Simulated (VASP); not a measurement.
Crystal: Si4S.

```
CELL_PARAMETERS angstrom
3.88320 0.00000 0.00000
-1.94160 3.36295 0.00000
0.00000 0.00000 6.62593
ATOMIC_POSITIONS crystal
Si 0.50000 0.00000 0.50000
Si 0.00000 0.50000 0.50000
Si 0.50000 0.50000 0.50000
Si 0.00000 0.00000 0.00000
S 0.00000 0.00000 0.50000
```

The cell was generated, and may not be a known phase.

| Quantity | Value |
| --- | --- |
| Program | VASP 6.6.1 |
| Task | relaxation of cell and atoms |
| Functional | PBE |
| Potentials or basis | VASP PAW PBE potentials, release 64 (Si, S) |
| Cutoff | 500 eV |
| k mesh | 5 × 5 × 3 |
| Occupations | gaussian, width 0.2 eV |
| Spin | no spin polarisation |

At the start: pressure 80.8 GPa; volume 17.31 Å³/atom.

Q: How do energy, volume and symmetry change on relaxing?

A: Over 14 steps the energy falls by 3098.8 meV/atom and the volume is 21.93 Å³/atom (+26.7 %); space group P6/mmm (No. 191, to 0.1 Å) before and after.

The path:
```csv
step,energy change (eV),largest force (eV/Å),pressure (GPa),volume (Å³)
1,0.0000,0.0000,80.76,86.53
2,-10.4882,0.0000,-7.81,228.80
3,-13.4936,0.0000,-1.30,147.48
4,-13.5017,0.0000,-3.57,156.28
5,-13.5212,0.0000,-2.57,152.14
6,-14.0173,0.0000,-3.17,143.42
7,-14.8426,0.0000,-3.66,129.86
8,-14.8941,0.0000,3.98,102.06
9,-15.3749,0.0000,-2.76,118.59
10,-15.4391,0.0000,-0.30,110.02
11,-15.4722,0.0000,-1.63,113.82
12,-15.4753,0.0000,-1.39,113.04
13,-15.4878,0.0000,0.96,107.78
14,-15.4940,0.0000,0.05,109.63
```

Final structure:
```
Si S
1.0
     5.16163    0.00000    0.00000
    -2.58081    4.47010    0.00000
     0.00000    0.00000    4.75154
Si S
4 1
Direct
  0.50000 0.00000 0.50000
  0.00000 0.50000 0.50000
  0.50000 0.50000 0.50000
  0.00000 0.00000 0.00000
  0.00000 0.00000 0.50000
```

Caveat: the k points lie up to 0.44 Å⁻¹ apart in the final cell, too coarse for converged energies and pressures of a metal; the volume moved by over 15 % at a fixed basis, so the end points are rough.

The PBE cell relaxation behind this (5 atoms in its input) took 2.5 min of wall time on one MPI rank of Intel Xeon 8481C. Command: `mpirun -np 1 vasp_std > vasp.out`. The host was shared, so the time is rough.
